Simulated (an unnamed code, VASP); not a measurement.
## SnTe in VASP and in the unnamed code

Contents of INCAR:

```
PREC = Accurate ; ENCUT = 500
EDIFF = 1E-6 ; ISMEAR = 0
SIGMA = 0.05 ; LREAL = F
LASPH = T ; NELM = 120
ALGO = Normal ; ISIF = 2
LWAVE = F ; LCHARG = F
GGA = PS ; NBANDS = 17
GGA_COMPAT = F
```

KPOINTS

```
Automatic mesh
0
Gamma
  8 8 8
```

Contents of POSCAR:

```
SnTe
1.0
    0.0000000000      3.1440892064      3.1440892064
    3.1440892064      0.0000000000      3.1440892064
    3.1440892064      3.1440892064      0.0000000000
Sn Te
1 1
Direct
    0.5000000000      0.5000000000      0.5000000000
    0.0127222853      0.0127222853     -0.0127222853
```

Input for the unnamed code:

```yaml
crystal:
  lattice:
    - [0.0, 3.1440892064, 3.1440892064]
    - [3.1440892064, 0.0, 3.1440892064]
    - [3.1440892064, 3.1440892064, 0.0]
  atoms:
    - { symbol: Sn, position: [0.5, 0.5, 0.5] }
    - { symbol: Te, position: [0.0127222853, 0.0127222853, -0.0127222853] }
basis:
  ecutwfc: 420
  ecutrho_ratio: 4
kpoints:
  mp_grid: { grid: [8, 8, 8] }
hamiltonian:
  xc: pbesol
scf:
  occupations: { method: gaussian, width: 0.05 }
output:
  forces: true
  stress: true
  eigenvalues: true
```

Alike in both runs: task single point; functional PBEsol; k mesh 8 × 8 × 8; occupations gaussian, width 0.05 eV; no spin polarisation.

|  | VASP | unnamed code |
| --- | --- | --- |
| version | VASP 6.6.1 | unnamed code |
| potentials or method | VASP PAW PBE potentials, release 64 (Sn_d, Te) | scalar-relativistic, plane waves, PAW |
| plane-wave cutoff (eV) | 500 | 420 |
| valence electrons in the cell | 20 | 30 |

VASP gave:

```
gap on the k mesh at the Fermi level (eV)                     : 0.26
least direct gap on the mesh (eV)                             : 0.26
pressure (GPa)                                                : 0.1
traceless stress, the component that is largest in VASP (GPa) : 0.12
rms of the force components (eV/Å)                            : 0.008
```

Question: What did the unnamed code give for the same quantities?

Answer: gap on the k mesh at the Fermi level (eV): 0.25; least direct gap on the mesh (eV): 0.25; pressure (GPa): 0.1; traceless stress, the component that is largest in VASP (GPa): 0.12; rms of the force components (eV/Å): 0.006.

VASP's potentials were made for PBE, not for PBEsol. Atom by atom the forces differ by 0.002 eV/Å (rms over components). With one functional, cell and mesh, what is left measures potentials, basis and numerics. VASP's potentials hold 20 valence electrons a cell and the unnamed code's 30, so a difference there can come from the potentials and not from the codes.

Spin-orbit coupling is off throughout.
